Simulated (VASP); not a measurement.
# Al15CdN16 (a cell with a defect) in VASP: settings compared, part 2 of 2

VASP 6.6.1. Earlier steps stand in the parts before.

### Step 3. Single point, r2SCAN, collinear spin

The input, POSCAR:

```
Al15CdN16
1.0
    6.2595139128      0.0000000578      0.0000000000
   -3.1297570064      5.4208980350      0.0000000000
    0.0000000000      0.0000000000     10.0348065929
Al Cd N
15 1 16
Direct
    0.3361418938      0.1652732235      0.2410816316
    0.3373853048      0.1635787700      0.7530040236
    0.1663136789      0.3351221650      0.9990673720
    0.3388654893      0.6728572547      0.2424585295
    0.1625636253      0.8321387449      0.5017307024
    0.3384573514      0.6759478838      0.7536939688
    0.1636116635      0.8323610041      0.9983449736
    0.8277314529      0.1622847870      0.2429807821
    0.6703297959      0.3395322107      0.5017463527
    0.8253741629      0.1631162172      0.7535319099
    0.6674840437      0.3374322122      0.9985876219
    0.8344410464      0.6669433620      0.2477532172
    0.6689607231      0.8331337621      0.5016593614
    0.8338334435      0.6675422522      0.7504775517
    0.6684487184      0.8328123005      0.9984432386
    0.1599586225      0.3417761167      0.4951457467
    0.3499200754      0.1530667186      0.4307207326
    0.1677677819      0.3327593968      0.1910353270
    0.3315114633      0.1682953598      0.9412372869
    0.1678481379      0.3338208524      0.7118797585
    0.3571668243      0.7112379230      0.4305815019
    0.1664665733      0.8316416659      0.1861814409
    0.3332882807      0.6704754605      0.9413870864
    0.1681573573      0.8331473554      0.6895663334
    0.7901025883      0.1441044547      0.4307022716
    0.6700076433      0.3352152487      0.1863303061
    0.8307928157      0.1687703398      0.9417387302
    0.6683760740      0.3334172833      0.6897048416
    0.8333304338      0.6689218339      0.4388899365
    0.6706855301      0.8303704950      0.1854890157
    0.8322927076      0.6685125371      0.9377248578
    0.6682471287      0.8330731957      0.6904421518
```

The input, INCAR.step1:

```
  ALGO = Normal
  EDIFF = 1E-5
  ENCUT = 580
  GGA = PE
  GGA_COMPAT = False
  ISMEAR = -1
  ISPIN = 2
  ISYM = -1
  LASPH = True
  LCHARG = False
  LREAL = Auto
  LWAVE = True
  MAGMOM = 0 0 0 0 0 0 0 0 0 0 0 0 0 0 0 0.12 0.46 0.04 0.05 0.4 0.25 0.03 0.04 0 0.23 0.02 0.05 0 0.01 0 0 0
  NBANDS = 94
  NELECT = 136.0
  NELM = 200
  NUPDOWN = 2.0
  PREC = Accurate
  SIGMA = 0.01
```

The input, INCAR.step2:

```
  ALGO = Normal
  EDIFF = 1E-6
  ENCUT = 580
  GGA_COMPAT = False
  ISIF = 2
  ISMEAR = -1
  ISPIN = 2
  ISTART = 1
  ISYM = -1
  LASPH = True
  LCHARG = True
  LELF = True
  LMIXTAU = True
  LORBIT = 11
  LREAL = Auto
  LVHAR = True
  LWAVE = False
  MAGMOM = 0 0 0 0 0 0 0 0 0 0 0 0 0 0 0 0.12 0.46 0.04 0.05 0.4 0.25 0.03 0.04 0 0.23 0.02 0.05 0 0.01 0 0 0
  METAGGA = R2SCAN
  NBANDS = 94
  NELECT = 136.0
  NELM = 200
  NUPDOWN = 2.0
  PREC = Accurate
  SIGMA = 0.01
```

The input, KPOINTS:

```
explicit points
1
Reciprocal
  0.25000000   0.25000000   0.25000000 1
```

Potentials or basis: VASP PAW PBE potentials, release 64 (Al, Cd, N).

Run with:

```sh
cat potpaw_PBE.64/Al/POTCAR potpaw_PBE.64/Cd/POTCAR potpaw_PBE.64/N/POTCAR > POTCAR
cp INCAR.step1 INCAR
mpirun -np 1 vasp_std > vasp.out
cp INCAR.step2 INCAR
mpirun -np 1 vasp_std > vasp.out
```

OUTCAR:

```text
EDIFF = 1E-6
   ENCUT = 580
   ISIF = 2
   ISMEAR = -1
   ISPIN = 2
   ISTART = 1
   ISYM = -1
   LASPH = True
   LORBIT = 11
   LREAL = Auto
   METAGGA = R2SCAN
   NELECT = 136.0
   NELM = 200
   NUPDOWN = 2.0
   PREC = Accurate

 ion  position               nearest neighbor table
   1  0.336  0.165  0.241-  18 1.89  22 1.89  26 1.89  17 1.91  11 3.02   7 3.03   3 3.05   8 3.09
                             4 3.09  12 3.13  12 3.13   4 3.17   8 3.17   5 3.18   9 3.18  16 3.19
   2  0.337  0.164  0.753-  20 1.89  19 1.89  24 1.90  28 1.90  11 3.05   7 3.05   6 3.06  10 3.06
                             3 3.09   5 3.10   9 3.10  14 3.13  14 3.13  10 3.20   6 3.20  16 3.23
[... 412 lines left out ...]
     -1.58682      4.51094      5.03477         0.050095     -0.090481     -0.026621
      0.00303      3.66424      7.56317        -0.001846      0.093410      0.110665
[... 24 lines left out ...]
      3.11747      3.62394      9.40989         0.006298     -0.001321     -0.060573
      1.57559      4.51600      6.92845         0.002451      0.000841     -0.027140
 -----------------------------------------------------------------------------------
    total drift:                                0.003174     -0.006955      0.024992

  FREE ENERGIE OF THE ION-ELECTRON SYSTEM (eV)
  ---------------------------------------------------
  free  energy   TOTEN  =      -323.1550378527 eV

  energy  without entropy=     -323.1550378527  energy(sigma->0) =     -323.15503785

 total charge

# of ion       s       p       d       tot
------------------------------------------
    1        0.372   0.438   0.000   0.810
    2        0.371   0.440   0.000   0.811
    3        0.366   0.427   0.000   0.793
    4        0.370   0.436   0.000   0.806
    5        0.374   0.448   0.000   0.823
    6        0.371   0.443   0.000   0.814
[... 24 lines left out ...]
   31        1.234   2.653   0.000   3.887
   32        1.233   2.642   0.000   3.875
--------------------------------------------------
tot         25.909  48.910   9.572  84.391

 magnetization (x)

# of ion       s       p       d       tot
------------------------------------------
    1       -0.002  -0.003   0.000  -0.005
    2       -0.002  -0.002   0.000  -0.004
    3        0.001   0.000   0.000   0.001
    4       -0.001  -0.000   0.000  -0.001
    5       -0.003  -0.002   0.000  -0.005
    6       -0.002  -0.003   0.000  -0.005
[... 24 lines left out ...]
   31       -0.000   0.002   0.000   0.002
   32       -0.001  -0.001   0.000  -0.002
--------------------------------------------------
tot          0.005   1.397   0.098   1.500
```

Wall time 5.2 min (1 thread of Intel Xeon 6975P-C (Granite Rapids), shared host); peak memory 0.71 GiB.

What came out:

```yaml
Free_energy: -323.1550 eV
Largest_force: 0.235 eV/Å
Net_moment: 2.00 μB per cell
Site_moments: Al -0.01, -0.00, +0.00 (each value once); Cd +0.15; N +0.40, +0.03, +0.04, +0.35, +0.22, -0.00, +0.20, +0.02, +0.01, +0.00 (each value once) μB
Valence_electrons_inside_the_program's_atomic_spheres: Al 0.81, 0.79, 0.82, 0.80, 0.83 (each value once); Cd 10.48; N 3.79, 3.85, 3.87, 3.78, 3.83, 3.88, 3.84, 3.89 (each value once)
```

Forces in eV/Å, atoms in the order of the input:
```
Al  -0.015  0.015 -0.142
Al   0.070 -0.034  0.147
Al  -0.002 -0.014  0.066
Al  -0.017  0.010 -0.017
Al   0.050 -0.090 -0.027
Al  -0.002  0.093  0.111
Al   0.000  0.012  0.064
Al  -0.016  0.017 -0.037
Al   0.093  0.015 -0.013
Al  -0.075 -0.041  0.142
Al   0.024 -0.008  0.063
Al  -0.011  0.010 -0.052
Al  -0.097  0.053 -0.102
Al  -0.027  0.018  0.056
Al   0.008  0.017  0.065
Cd  -0.109  0.053 -0.096
N    0.195 -0.125 -0.041
N    0.018  0.005  0.039
N   -0.005  0.004 -0.113
N    0.012 -0.016  0.093
N   -0.010  0.144  0.070
N    0.035  0.011  0.013
N   -0.002 -0.021 -0.101
N    0.007  0.018 -0.056
N   -0.127 -0.080  0.072
N   -0.005 -0.033  0.012
N    0.020 -0.006 -0.128
N   -0.017 -0.021 -0.072
N    0.020 -0.016  0.078
N   -0.024  0.011 -0.006
N    0.006 -0.001 -0.061
N    0.002  0.001 -0.027
```

Caveat: the cell carries a net charge on a neutralising background, which shifts energy and pressure; the cell is charged against a uniform background, so pressure and absolute levels hang on convention; the PAW data sets were made with another functional, which shifts forces and pressure a little; the total moment is fixed, so each spin has its own Fermi level and the state may be an excited one.

### Step 4. Single point, PBE

The input, INCAR:

```
SYSTEM = Al15CdN16
  ALGO = Normal
  EDIFF = 1E-6
  ENCUT = 520
  GGA = PE
  GGA_COMPAT = .FALSE.
  ISIF = 2
  ISMEAR = -1
  ISYM = -1
  LASPH = .TRUE.
  LCHARG = .FALSE.
  LREAL = Auto
  LWAVE = .FALSE.
  NBANDS = 90
  NELECT = 138.0
  NELM = 120
  PREC = Accurate
  SIGMA = 0.01
```

The input, KPOINTS:

```
explicit points
4
Reciprocal
  0.25000000   0.25000000   0.25000000 2
  0.25000000   0.25000000   0.75000000 2
  0.25000000   0.75000000   0.25000000 2
  0.25000000   0.75000000   0.75000000 2
```

The input, POSCAR:

```
Al15CdN16
1.0
    6.2595139128      0.0000000578      0.0000000000
   -3.1297570064      5.4208980350      0.0000000000
    0.0000000000      0.0000000000     10.0348065929
Al Cd N
15 1 16
Direct
    0.3339787934      0.1647951300      0.2486976802
    0.3345817141      0.1641294430      0.7536058309
    0.1661664254      0.3323771602      0.9959565325
    0.3350514456      0.6676790156      0.2478639575
    0.1716870898      0.8363676455      0.4970329030
    0.3343940109      0.6681573713      0.7543362310
    0.1648925711      0.8320892257      1.0010529810
    0.8310821110      0.1636992335      0.2478543119
    0.6625278575      0.3271075913      0.4970567204
    0.8306536843      0.1643907768      0.7542799632
    0.6665369163      0.3336087428      1.0010020641
    0.8335451384      0.6651356032      0.2510188484
    0.6653173071      0.8335387248      0.4979032964
    0.8334448658      0.6653083536      0.7476561319
    0.6668519803      0.8316903797      1.0005030882
    0.1611884074      0.3376687462      0.5059578161
    0.3441806863      0.1547498769      0.4319085391
    0.1676659762      0.3308732567      0.1865260757
    0.3342209307      0.1643858793      0.9428354441
    0.1676509851      0.3311795979      0.7215041967
    0.3521155838      0.7026261836      0.4305556401
    0.1644708610      0.8293108817      0.1874261380
    0.3341109423      0.6720784905      0.9434458225
    0.1688656195      0.8315974495      0.6897521141
    0.7962822025      0.1466990868      0.4305299479
    0.6693578481      0.3341977782      0.1873443127
    0.8264314504      0.1643759166      0.9433178738
    0.6671281944      0.3297246969      0.6897270907
    0.8326415854      0.6661179321      0.4405050577
    0.6697924460      0.8288444604      0.1867232136
    0.8318406481      0.6666600163      0.9375096082
    0.6671050938      0.8313848003      0.6911009359
```

Run with:

```sh
cat potpaw_PBE.64/Al/POTCAR potpaw_PBE.64/Cd/POTCAR potpaw_PBE.64/N/POTCAR > POTCAR
mpirun -np 1 vasp_std > vasp.out
```

It took 2.5 min on 1 thread of Intel Xeon 6975P-C (Granite Rapids), shared host; peak memory 0.47 GiB.

The run converged. Its results:

```yaml
Free_energy: -222.5315 eV
Largest_force: 0.482 eV/Å
```

Forces on the atoms (eV/Å):
```
Al   0.127 -0.077 -0.095
Al   0.148 -0.086 -0.089
Al  -0.130  0.073 -0.110
Al   0.124 -0.042 -0.091
Al  -0.104  0.143 -0.114
Al   0.119 -0.099 -0.076
Al  -0.114  0.087 -0.101
Al   0.094 -0.091 -0.093
Al  -0.179  0.018 -0.117
Al   0.144 -0.072 -0.080
Al  -0.139  0.060 -0.102
Al   0.107 -0.063 -0.128
Al  -0.109  0.054 -0.036
Al   0.140 -0.091 -0.093
Al  -0.129  0.075 -0.084
Cd   0.072 -0.038  0.103
N    0.416 -0.243  0.022
N   -0.206  0.128  0.102
N    0.205 -0.120  0.146
N   -0.237  0.133  0.394
N   -0.097 -0.097 -0.072
N   -0.201  0.114  0.088
N    0.198 -0.124  0.059
N   -0.176  0.102  0.104
N    0.031  0.133 -0.067
N   -0.193  0.118  0.098
N    0.214 -0.107  0.074
N   -0.180  0.115  0.108
N    0.188 -0.106  0.159
N   -0.152  0.092  0.083
N    0.192 -0.106  0.057
N   -0.173  0.117 -0.046
```

Levels at points of the mesh, in eV from the Fermi level:
| k point | band 66 | band 67 | band 68 | band 69 | band 70 | band 71 | band 72 | band 73 |
| --- | --- | --- | --- | --- | --- | --- | --- | --- |
| (0.25, 0.25, 0.25) | -1.81 | -1.44 | -0.92 | -0.63 | 4.21 | 4.52 | 4.75 | 4.83 |

Caveat: the cell carries a net charge on a neutralising background, which shifts energy and pressure; the cell is charged against a uniform background, so pressure and absolute levels hang on convention.
